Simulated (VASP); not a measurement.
Write the native input for VASP 6.6.1 that does the following.

| Quantity | Value |
| --- | --- |
| Task | single point |
| Functional | PBE |
| Potentials or basis | VASP PAW PBE potentials, release 64 (Ga_d, As) |
| Cutoff | 400 eV |
| k mesh | 9 × 9 × 1 |
| Occupations | gaussian, width 0.02 eV |
| Spin | no spin polarisation |
| Dipole correction | yes |
| Further INCAR settings | ALGO = Normal; EDIFF = 1e-06; NBANDS = 16; NELMDL = -8 |

The structure of GaAs lies in POSCAR:

```
GaAs
1.0
    4.2480000000      0.0000000000      0.0000000000
   -2.1240000000      3.6788759153      0.0000000000
    0.0000000000      0.0000000000     28.0000000000
Ga As
1 1
Direct
    0.3333333333      0.6666666667      0.5000000000
    0.6666666667      0.3333333333      0.5000000000
```

The input as run:

INCAR

```
  PREC = Accurate
  ENCUT = 400
  EDIFF = 1E-6
  ISMEAR = 0
  SIGMA = 0.02
  LREAL = F
  LASPH = T
  NELM = 120
  ALGO = Normal
  ISIF = 2
  LWAVE = F
  LCHARG = F
  LDIPOL = T
  IDIPOL = 3
  DIPOL = 0.5 0.5 0.500
  GGA = PE
  NBANDS = 16
  GGA_COMPAT = F
  NELMDL = -8
```

KPOINTS

```
regular mesh
0
Gamma
  9 9 1
```

Potentials or basis: VASP PAW PBE potentials, release 64 (Ga_d, As).

Run with:

```console
$ cat potpaw_PBE.64/Ga_d/POTCAR potpaw_PBE.64/As/POTCAR > POTCAR
$ mpirun -np 1 vasp_std > vasp.out
```

Results of the run:

The band gap on the k mesh is zero (bands 9 and 10 overlap by 0.96 eV).

Wall time 2.3 min on 1 thread of Intel Xeon 8481C (shared host), peak memory 0.39 GiB.
